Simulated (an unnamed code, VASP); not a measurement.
ZrO2 in VASP and in the unnamed code

```
CELL_PARAMETERS angstrom
3.61747 0.00000 0.00000
0.00000 5.11588 0.00000
0.00000 0.00000 17.61744
ATOMIC_POSITIONS crystal
Zr 0.00000 0.00000 0.40714
Zr 0.50000 0.50000 0.50000
Zr 0.00000 0.00000 0.59286
O 0.50000 0.24065 0.39766
O 0.50000 0.75935 0.39766
O 0.00000 0.74912 0.50000
O 0.00000 0.25088 0.50000
O 0.50000 0.24065 0.60234
O 0.50000 0.75935 0.60234
```

Alike in both runs: functional PBE; k mesh 8 × 6 × 1; occupations gaussian, width 0.03 eV; no spin polarisation.

The unnamed code relaxed the structure, and its values are those at the end. VASP's run is a single point on that final structure, the one shown.

|  | VASP | unnamed code |
| --- | --- | --- |
| version | VASP 6.6.1 | unnamed code |
| potentials or method | VASP PAW PBE potentials, release 64 (Zr_sv, O), cutoff 520 eV | scalar-relativistic, plane waves, PAW |
| valence electrons in the cell | 72 | 72 |

|  | VASP | unnamed code | unnamed code less VASP |
| --- | --- | --- | --- |
| gap on the k mesh at the Fermi level (eV) | 2.11 | 2.12 | +0.012 |
| least direct gap on the mesh (eV) | 2.11 | 2.12 | +0.012 |
| rms of the force components (eV/Å) | 0.020 | 0.000 | -0.0200 |

The unnamed code's warnings: xc potential rough in thin density.

Cost of the runs:

|  | VASP | unnamed code |
| --- | --- | --- |
| wall time | not given | 65 s |
| run on | 1 core | 4 threads |
| processor | Intel Xeon Platinum 8375C (Ice Lake) | AMD EPYC 7R43 (Zen 3) |
| launch command | `mpirun -np 1 vasp_std > vasp.out` | `dft run input.yaml --threads 4 --pin off --max-ram 12288MiB --backend cpu --events-out ev --progress --plain --runs-dir out` |

Each time is that of a single run on a host shared with other jobs, which can slow it. The unnamed code's time covers its whole relaxation, of 8 steps. The unnamed code was a development build. These times show the scale of the cost.
